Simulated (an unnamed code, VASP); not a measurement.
**Ru: VASP beside the unnamed code**

Contents of INCAR:

```
SYSTEM = Ru
  PREC = Accurate
  ENCUT = 600
  EDIFF = 1E-6
  ISMEAR = 0
  SIGMA = 0.1
  LREAL = .False.
  LASPH = .True.
  NELM = 100
  ALGO = Normal
  ISIF = 3
  LWAVE = .False.
  LCHARG = .False.
  GGA = PE
  IBRION = 2
  NSW = 100
  EDIFFG = -0.01
```

The input KPOINTS:

```
Automatic mesh
0
Gamma
  26 26 26
  0 0 0
```

POSCAR

```
Ru
1.0
   -1.5256817467      1.5256817467      1.5256817467
    1.5256817467     -1.5256817467      1.5256817467
    1.5256817467      1.5256817467     -1.5256817467
Ru
1
Direct
    0.0000000000      0.0000000000      0.0000000000
```

Input for the unnamed code:

```yaml
crystal:
  lattice:
    - [-1.5256817467, 1.5256817467, 1.5256817467]
    - [1.5256817467, -1.5256817467, 1.5256817467]
    - [1.5256817467, 1.5256817467, -1.5256817467]
  atoms:
    - { symbol: Ru, position: [0.0, 0.0, 0.0] }
basis:
  ecutwfc: 420
kpoints:
  mp_grid: { grid: [26, 26, 26] }
hamiltonian:
  xc: pbe
scf:
  occupations: { method: gaussian, width: 0.1 }
output:
  forces: true
  stress: true
  eigenvalues: true
relax:
  adjacent_minimum: "off"
  f_tol: 0.01
  max_steps: 80
  cell: { stress_tol: 0.05 }
```

Alike in both runs: task relaxation of cell and atoms; functional PBE; k mesh 26 × 26 × 26; occupations gaussian, width 0.1 eV; no spin polarisation.

|  | VASP | unnamed code |
| --- | --- | --- |
| version | VASP 6.6.1 | unnamed code |
| potentials or method | VASP PAW PBE potentials, release 64 (Ru_pv) | scalar-relativistic, plane waves, PAW |
| plane-wave cutoff (eV) | 600 | 420 |
| valence electrons in the cell | 14 | 16 |

VASP gave:

| Quantity | Value |
| --- | --- |
| gap on the k mesh at the Fermi level, each at its own relaxed structure (eV) | none |
| relaxed volume (Å³/atom) | 14.22 |
| relaxed length of the cell vector where the two differ most in proportion (Å) | 2.644 |

Problem. Which values does the unnamed code return?

Solution. gap on the k mesh at the Fermi level, each at its own relaxed structure (eV): none; relaxed volume (Å³/atom): 14.23; relaxed length of the cell vector where the two differ most in proportion (Å): 2.644.

A gap of «none» marks a metal or a gap that the smearing closes. VASP's potentials hold 14 valence electrons a cell and the unnamed code's 16, so a difference there can come from the potentials and not from the codes.
